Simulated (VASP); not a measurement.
Here is a VASP 6.6.1 calculation.

File INCAR:

```
SYSTEM = HfSi2
  PREC = Accurate
  ENCUT = 500
  EDIFF = 1E-6
  ISMEAR = 0
  SIGMA = 0.1
  LREAL = .False.
  LASPH = .True.
  NELM = 120
  ALGO = Normal
  ISIF = 2
  LWAVE = .False.
  LCHARG = .False.
  GGA = PE
  NBANDS = 48
  GGA_COMPAT = .False.
```

File KPOINTS:

```
regular mesh
0
Gamma
  10 4 10
  0 0 0
```

File POSCAR:

```
HfSi2
1.0
    3.7930109790      0.0000000000      0.0000000000
    0.0000000000     15.0297601135      0.0000000000
    0.0000000000      0.0000000000      3.5927372155
Hf Si
4 8
Direct
    0.0000000000      0.1069610278      0.2500000000
    0.5000000000      0.3930389722      0.7500000000
    0.5000000000      0.6069610278      0.2500000000
    0.0000000000      0.8930389722      0.7500000000
    0.0000000000      0.4460464261      0.2500000000
    0.5000000000      0.0539535739      0.7500000000
    0.5000000000      0.2486036175      0.2500000000
    0.0000000000      0.2513963825      0.7500000000
    0.5000000000      0.9460464261      0.2500000000
    0.0000000000      0.5539535739      0.7500000000
    0.0000000000      0.7486036175      0.2500000000
    0.5000000000      0.7513963825      0.7500000000
```

Potentials or basis: VASP PAW PBE potentials, release 64 (Hf_pv, Si).

Command:

```bash
$ cat potpaw_PBE.64/Hf_pv/POTCAR potpaw_PBE.64/Si/POTCAR > POTCAR
$ mpirun -np 1 vasp_std > vasp.out
```

(1) Estimate the largest force.

(2) Estimate the pressure.

(3) Predict the band gap on the k mesh.

Answers

(1) 0.017 eV/Å.

(2) -4.2 GPa.

(3) zero (bands 36 and 37 overlap by 0.90 eV).

Caveat: the cell differs from its parent crystal (biaxial strain in the a-b plane: +3.0 %, then relaxed in part); the stress differs along the axes, from -7 to -0 GPa; spin-orbit coupling is left out, which moves the levels of the heavy elements.

Run time: the PBE single point behind this (12 atoms in its input) needed 18 min on one MPI rank of virtual AMD Turin. The host was shared with other jobs, which can slow a run.
